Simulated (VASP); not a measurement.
A run of VASP 6.6.1 is set up as follows.

INCAR

```
ALGO = Normal
EDIFF = 1E-7
ENCUT = 520
GGA = PE
ISIF = 2
ISMEAR = -1
IVDW = 12
LASPH = T
LCHARG = F
LREAL = F
LWAVE = F
NBANDS = 12
NELM = 60
PREC = Accurate
SIGMA = 0.05
```

File KPOINTS:

```
k-points
0
Gamma
  9 6 6
```

File POSCAR:

```
Sb
1.0
    3.0775620401      0.0000000000      0.0129077451
    0.0000000000      4.3042471024      0.0000000000
   -0.0201427337      0.0000000000      4.3401318068
Sb
2
Direct
    0.0003116752      0.2500000000      0.2499322475
    0.9996883248      0.7500000000      0.7500677525
```

Potentials or basis: VASP PAW PBE potentials, release 64 (Sb).

Run with:

```bash
$ cat potpaw_PBE.64/Sb/POTCAR > POTCAR
$ mpirun -np 1 vasp_std > vasp.out
```

Predict the band gap on the k mesh.

zero (bands 5 and 6 overlap by 8.76 eV).

Estimate the pressure.

-0.3 GPa.

Caveat: three body term missing; spin-orbit coupling is left out, which moves the levels of the heavy elements.

The PBE+D3(BJ) single point behind this (2 atoms in its input) needed 15 s on one MPI rank of Intel Xeon 6975P-C (Granite Rapids). The host was shared, so the time is rough.
